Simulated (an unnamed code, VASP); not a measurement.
Two plane-wave programs on Sc

File INCAR:

```
SYSTEM = Sc
  PREC = Accurate
  ENCUT = 500
  EDIFF = 1E-6
  ISMEAR = -1
  SIGMA = 0.1
  LREAL = .FALSE.
  LASPH = .TRUE.
  NELM = 120
  ALGO = Normal
  ISIF = 2
  LWAVE = .FALSE.
  LCHARG = .FALSE.
  GGA = PE
  NBANDS = 12
  GGA_COMPAT = .FALSE.
```

The input KPOINTS:

```
regular mesh
0
G
  18 18 18
  0 0 0
```

POSCAR

```
Sc
1.0
    0.0000000000      1.8545818896      1.8545818896
    1.8545818896      0.0000000000      1.8545818896
    1.8545818896      1.8545818896      0.0000000000
Sc
1
Direct
    0.0000000000      0.0000000000      0.0000000000
```

Input for the unnamed code:

```yaml
crystal:
  lattice:
    - [0.0, 1.8545818896, 1.8545818896]
    - [1.8545818896, 0.0, 1.8545818896]
    - [1.8545818896, 1.8545818896, 0.0]
  atoms:
    - { symbol: Sc, position: [0.0, 0.0, 0.0] }
kpoints:
  mp_grid: { grid: [18, 18, 18] }
scf:
  occupations: { method: fermi_dirac, width: 0.1 }
hamiltonian:
  xc: pbe
  pseudopotentials: { kind: paw }
output:
  forces: true
  stress: true
  eigenvalues: true
  write_density: true
  write_potential: true
  elf: true
  volumetric_format: npy
```

Change from the starting cell: volume scaled by 0.515, to set the pressure.

Alike in both runs: task single point; functional PBE; k mesh 18 × 18 × 18; occupations fermi-dirac, width 0.1 eV; no spin polarisation.

|  | VASP | unnamed code |
| --- | --- | --- |
| version | VASP 6.6.1 | unnamed code |
| potentials or method | VASP PAW PBE potentials, release 64 (Sc_sv) | PAW with the unnamed code's default frozen-core files, scalar-relativistic |
| plane-wave cutoff (eV) | 500 | 420 |
| valence electrons in the cell | 11 | 11 |

The unnamed code gave:

```
pressure (GPa) : 89.2
```

Task: Which values does VASP return?

Result: Pressure (GPa): 90.2.

Both programs put the cell under a high pressure, so it lies far from rest at this level.

Noted on VASP's run: the cell as given lies far from equilibrium.

Run times:

- unnamed code: 1.9 s of wall time on 1 thread of an Arm Neoverse V2, started by `dft run input.yaml --threads 1 --pin off --max-ram 3584MiB --backend cpu --events-out ev --progress --plain --runs-dir out`.

Each time is that of a single run on a host shared with other jobs, which can slow it. A run may also have computed things that aren't shown. The unnamed code was a development build. These times show the scale of the cost.
